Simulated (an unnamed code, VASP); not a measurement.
## One calculation of Cd2C, two programs

The input INCAR:

```
SYSTEM = Cd2C
PREC = Accurate ; ENCUT = 700
EDIFF = 1E-7 ; ISMEAR = -1
SIGMA = 0.03 ; LREAL = .False.
LASPH = .True. ; NELM = 120
ALGO = Normal ; ISIF = 3
LWAVE = .False. ; LCHARG = .False.
GGA = PE ; IBRION = 2
NSW = 100 ; EDIFFG = -0.005
GGA_COMPAT = .False. ; NELMIN = 4
```

The input KPOINTS:

```
regular mesh
0
Gamma
  10 10 10
  0 0 0
```

The input POSCAR:

```
Cd2C
1.0
    0.0000000000      3.0056289091      3.0056289091
    3.0056289091      0.0000000000      3.0056289091
    3.0056289091      3.0056289091      0.0000000000
C Cd
1 2
Direct
    0.0000000000      0.0000000000      0.0000000000
    0.2500000000      0.2500000000      0.2500000000
    0.7500000000      0.7500000000      0.7500000000
```

Input for the unnamed code:

```yaml
crystal:
  lattice:
    - [0.0, 3.0056289091, 3.0056289091]
    - [3.0056289091, 0.0, 3.0056289091]
    - [3.0056289091, 3.0056289091, 0.0]
  atoms:
    - { symbol: C, position: [0.0, 0.0, 0.0] }
    - { symbol: Cd, position: [0.25, 0.25, 0.25] }
    - { symbol: Cd, position: [0.75, 0.75, 0.75] }
kpoints:
  mp_grid: { grid: [10, 10, 10] }
scf:
  occupations: { method: fermi_dirac, width: 0.03 }
hamiltonian:
  xc: pbe
  pseudopotentials: { kind: paw }
output:
  forces: true
  stress: true
relax:
  f_tol: 0.005
  max_steps: 80
  cell: {}
```

Alike in both runs: task relaxation of cell and atoms; functional PBE; k mesh 10 × 10 × 10; occupations fermi-dirac, width 0.03 eV; no spin polarisation.

|  | VASP | unnamed code |
| --- | --- | --- |
| version | VASP 6.6.1 | unnamed code |
| potentials or method | VASP PAW PBE potentials, release 64 (C, Cd_sv_GW) | PAW with the unnamed code's default frozen-core files, scalar-relativistic |
| plane-wave cutoff (eV) | 700 | 420 |
| valence electrons in the cell | 44 | 44 |

VASP gave:

- relaxed volume (Å³/atom): 16.99
- relaxed length of the cell vector where the two differ most in proportion (Å): 4.162

Estimate the unnamed code's values.

relaxed volume (Å³/atom): 17.00; relaxed length of the cell vector where the two differ most in proportion (Å): 4.163.
